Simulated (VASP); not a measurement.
Here is a VASP 6.6.1 calculation.

The input INCAR:

```
ALGO = Normal
EDIFF = 1E-6
ENCUT = 520
GGA = PE
ISIF = 2
ISMEAR = 0
LASPH = T
LCHARG = F
LREAL = F
LWAVE = F
NBANDS = 24
NELM = 100
PREC = Accurate
SIGMA = 0.1
```

KPOINTS

```
k-points
0
Gamma
  6 6 2
```

POSCAR

```
Al2BN
1.0
    3.0457448639      0.0000000000      0.0000000000
   -0.6925984581      3.3225874554      0.0000000000
   -0.7130398713     -1.1573042006      8.8420544188
Al B N
4 2 2
Direct
    0.8565824371      0.1862466336      0.8274490212
    0.7720184852      0.4389496481      0.3564723453
    0.3146896801      0.5858568779      0.6088556953
    0.4503364996      0.6694276024      0.0425441422
    0.0416213085      0.1268040144      0.0885872170
    0.8614677614      0.0055286319      0.5294001319
    0.4638575839      0.5865832658      0.8193044096
    0.2394262441      0.4006033258      0.2273870374
```

Potentials or basis: VASP PAW PBE potentials, release 64 (Al, B, N).

Launch:

```sh
$ cat potpaw_PBE.64/Al/POTCAR potpaw_PBE.64/B/POTCAR potpaw_PBE.64/N/POTCAR > POTCAR
$ mpirun -np 1 vasp_std > vasp.out
```

Q: Predict the band gap on the k mesh.

A: Zero (bands 14 and 15 overlap by 3.25 eV).

Q: What does it give for the largest force?

A: 0.064 eV/Å.

Q: What does it give for the pressure?

A: 0.0 GPa.

Stress tensor (GPa, compression positive):
```
-0.23 -0.03  0.02
-0.03  0.15  0.00
 0.02  0.00  0.11
```

The PBE single point behind this (8 atoms in its input) took 2.3 min on one MPI rank of Intel Xeon 8259CL. The host was shared, so the time is rough.
